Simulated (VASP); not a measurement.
Nb: single point with r2SCAN

Crystal: Nb.

```
Nb
1.0
    -1.46151    1.46151    2.22347
     1.46151   -1.46151    2.22347
     1.46151    1.46151   -2.22347
Nb
1
Direct
  0.00000 0.00000 0.00000
```

* Program: VASP 6.6.1
* Task: single point
* Functional: r2SCAN
* Potentials or basis: VASP PAW PBE potentials, release 64 (Nb_sv)
* Cutoff: 520 eV
* k mesh: 8 × 8 × 8
* Occupations: gaussian, width 0.1 eV
* Spin: no spin polarisation
* Dipole correction: no
* Further INCAR settings: ALGO = Normal; EDIFF = 1e-07; NBANDS = 12

| Quantity | Value |
| --- | --- |
| Pressure | -3.8 GPa |
| Band gap on the k mesh | zero (an odd number of electrons rules out a gap without spin polarisation) |

Stress tensor (GPa, compression positive):
```
-8.25  0.00  0.00
 0.00 -8.25  0.00
 0.00  0.00  5.05
```

Levels at points of the mesh, in eV from the Fermi level:
| k point | band 4 | band 5 | band 6 | band 7 | band 8 | band 9 |
| --- | --- | --- | --- | --- | --- | --- |
| (0.00, 0.00, 0.00) | -31.25 | -6.56 | -0.45 | 0.54 | 0.54 | 2.25 |
| (0.50, 0.00, 0.00) | -31.35 | -3.99 | -0.44 | 0.56 | 1.24 | 4.66 |
| (0.50, 0.50, 0.00) | -31.66 | -4.15 | -3.42 | 4.05 | 4.78 | 4.92 |
| (0.50, 0.50, 0.50) | -31.59 | -4.14 | -3.38 | 2.70 | 5.03 | 5.36 |

Wall time 36 s on 1 thread of AMD EPYC 9R45 96-Core Processor (Zen 5) (shared host), peak memory 0.11 GiB.

Caveat: the stress differs along the axes, from -8 to 5 GPa; the PAW data sets were made with another functional, which shifts forces and pressure a little.
